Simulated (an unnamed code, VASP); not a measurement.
# Two plane-wave programs on Si

```xyz
2
Lattice="3.8130 0.0000 0.0000 -1.9065 3.3022 0.0000 0.0000 0.0000 28.0000" Properties=species:S:1:pos:R:3 pbc="T T T"
Si    0.0000    2.2014   14.3570
Si    1.9065    1.1007   13.6430
```

Alike in both runs: task single point; functional PBE; k mesh 15 × 15 × 1; occupations gaussian, width 0.1 eV; no spin polarisation.

```csv
,VASP,unnamed code
version,VASP 6.6.1,unnamed code
potentials or method,"VASP PAW PBE potentials, release 64 (Si)","scalar-relativistic, plane waves, PAW"
plane-wave cutoff (eV),520,420
valence electrons in the cell,8,8
```

```tsv
	VASP	unnamed code	unnamed code less VASP
gap on the k mesh at the Fermi level (eV)	none	none	-
rms of the force components (eV/Å)	0.419	0.413	-0.0061
```

Atom by atom the forces differ by 0.006 eV/Å (rms over components). A gap of «none» marks a metal or a gap that the smearing closes.

Cost of the runs:

|  | VASP | unnamed code |
| --- | --- | --- |
| wall time | not given | 5.9 s |
| run on | 1 core | 1 thread |
| processor | AMD EPYC 9R45 (Zen 5) | Arm Neoverse V1 |
| launch command | `mpirun -np 1 vasp_std > vasp.out` | `dft run input.yaml --threads 1 --pin off --max-ram 3072MiB --backend cpu --events-out ev --progress --plain --runs-dir out` |

Each run was timed once on a host shared with other jobs, which can slow it. A time includes anything else that the run computed. The unnamed code was a development build.
